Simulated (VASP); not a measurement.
Wanted: the native input for a VASP 6.6.1 run.

- Task: single point
- Functional: PBE
- Potentials or basis: VASP PAW PBE potentials, release 64 (Li_sv, Cl)
- Cutoff: 520 eV
- k mesh: 4 × 4 × 4
- Occupations: gaussian, width 0.05 eV
- Spin: no spin polarisation
- Dipole correction: no
- Further INCAR settings: LREAL = Auto; ALGO = Normal; EDIFF = 1e-06; NBANDS = 50

The structure of Li8Cl7 (a cell with a defect) lies in POSCAR:

```
Li8Cl7
1.0
   -1.9626901213      3.3994790095     -6.2893910683
   -1.9626901213      3.3994790095      6.2893910683
    7.8507604851      0.0000000001      0.0000000000
Li Cl
8 7
Direct
    0.6825711645      0.5968584151      0.3336394992
    0.2223653302      0.1057367104      0.3511032643
    0.7278392017      0.6032327030      0.8334769212
    0.2312130460      0.0986895646      0.8536847618
    0.1164928456      0.5478474824      0.1608655876
    0.6559945636      0.0227823883      0.1575573246
    0.1543058707      0.5145563266      0.6519280822
    0.6516037742      0.0306031149      0.6603735692
    0.4249161147      0.9303459672      0.3265921187
    0.9229089601      0.4222298059      0.8180558533
    0.4234721285      0.9092817986      0.8251162393
    0.8319508682      0.8163119933      0.1733113930
    0.2916206669      0.3416134240      0.1912545030
    0.8358220523      0.8335199216      0.6712744595
    0.3394144130      0.3250106338      0.6862109073
```

One way to write it, as run:

INCAR

```
PREC     = Accurate       # precision mode
ENCUT    = 520            # plane-wave cutoff, eV
EDIFF    = 1E-6           # SCF threshold, eV
ISMEAR   = 0              # smearing method
SIGMA    = 0.05           # smearing width, eV
LREAL    = Auto         
LASPH    = True           # aspherical terms in the spheres
NELM     = 80             # most SCF steps
ALGO     = Normal         # electronic algorithm
ISIF     = 2              # what is computed and relaxed
LWAVE    = False          # write WAVECAR
LCHARG   = True           # write CHGCAR
GGA      = PE             # functional
LELF     = True           # ELF
LVHAR    = True         
NBANDS   = 50             # bands
```

KPOINTS

```
Automatic mesh
0
Gamma
  4 4 4
```

Potentials or basis: VASP PAW PBE potentials, release 64 (Li_sv, Cl).

Launch:

```console
$ cat potpaw_PBE.64/Li_sv/POTCAR potpaw_PBE.64/Cl/POTCAR > POTCAR
$ mpirun -np 1 vasp_std > vasp.out
```

Results of the run:

```
Largest force          : 0.308 eV/Å
Band gap on the k mesh : zero (an odd number of electrons rules out a gap without spin polarisation)
```

Caveat: an odd number of electrons without spin polarisation forces a metal; a magnetic or distorted state may lie lower.

It took 27 min on 1 thread of Oxide Virtual Turin-like Processor, with other jobs on the host, peak memory 0.59 GiB.
